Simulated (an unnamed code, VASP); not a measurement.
Two plane-wave programs on GaN

INCAR

```
SYSTEM = GaN
PREC     = Accurate       ! precision mode
ENCUT    = 520            ! plane-wave cutoff, eV
EDIFF    = 1E-6           ! SCF threshold, eV
ISMEAR   = 0              ! smearing method
SIGMA    = 0.04           ! smearing width, eV
LREAL    = .FALSE.        ! projectors in reciprocal space
LASPH    = .TRUE.         ! aspherical terms in the spheres
NELM     = 120            ! most SCF steps
ALGO     = Normal         ! electronic algorithm
ISIF     = 2              ! what is computed and relaxed
LWAVE    = .FALSE.        ! write WAVECAR
LCHARG   = .FALSE.        ! write CHGCAR
LDIPOL   = .TRUE.       
IDIPOL   = 3            
DIPOL    = 0.5 0.5 0.658
GGA      = PE             ! functional
IVDW     = 12             ! dispersion correction
NBANDS   = 16             ! bands
GGA_COMPAT= .FALSE.      
NELMDL   = -8
```

Contents of KPOINTS:

```
Automatic mesh
0
G
  12 12 1
  0 0 0
```

Contents of POSCAR:

```
GaN
1.0
    3.2065023065      0.0000000000      0.0000000000
   -1.6032511533      2.7769124547      0.0000000000
    0.0000000000      0.0000000000     21.9819938121
Ga N
1 1
Direct
    1.0000000000      0.0000000000      0.6525025078
    0.6666666667      0.3333333333      0.6636649470
```

Input for the unnamed code:

```yaml
crystal:
  lattice:
    - [3.2065023065, 0.0, 0.0]
    - [-1.6032511533, 2.7769124547, 0.0]
    - [0.0, 0.0, 21.9819938121]
  atoms:
    - { symbol: Ga, position: [1.0, 0.0, 0.6525025078] }
    - { symbol: "N", position: [0.6666666667, 0.3333333333, 0.663664947] }
basis:
  ecutwfc: 420
kpoints:
  mp_grid: { grid: [12, 12, 1] }
hamiltonian:
  xc: pbe
  dispersion: d3bj
  pseudopotentials: { kind: paw, paw: { folder: soft_1 } }
scf:
  occupations: { method: gaussian, width: 0.04 }
  n_extra_bands: 6
  max_iter: 160
output:
  forces: true
  eigenvalues: true
  write_density: true
  write_potential: true
  elf: true
  volumetric_format: npy
efield:
  axis: 3
  dipole_correction: true
```

Alike in both runs: task single point; functional PBE; dispersion D3(BJ); k mesh 12 × 12 × 1; occupations gaussian, width 0.04 eV; no spin polarisation.

|  | VASP | unnamed code |
| --- | --- | --- |
| version | VASP 6.6.1 | unnamed code |
| potentials or method | VASP PAW PBE potentials, release 64 (Ga_d, N), cutoff 520 eV | scalar-relativistic, plane waves, PAW |
| valence electrons in the cell | 18 | 18 |

VASP gave:

```
gap on the k mesh at the Fermi level (eV) : 2.09
least direct gap on the mesh (eV)         : 2.26
rms of the force components (eV/Å)        : 0.520
```

Question: Estimate the unnamed code's values.

Answer: gap on the k mesh at the Fermi level (eV): 2.09; least direct gap on the mesh (eV): 2.26; rms of the force components (eV/Å): 0.513.

Atom by atom the forces differ by 0.006 eV/Å (rms over components). The unnamed code's warnings: xc potential rough in thin density.

Run times:

|  | unnamed code | VASP |
| --- | --- | --- |
| wall time | 2.6 s | not given |
| run on | 4 threads | 1 core |
| processor | Arm Neoverse V2 | Intel Xeon Platinum 8259CL (Skylake/Cascade Lake) |
| launch command | `dft run input.yaml --threads 4 --pin off --max-ram 12288MiB --backend cpu --events-out ev --progress --plain --runs-dir out` | `mpirun -np 1 vasp_std > vasp.out` |

Each time is that of a single run on a host shared with other jobs, which can slow it. A run may also have computed things that aren't shown. The unnamed code was a development build.
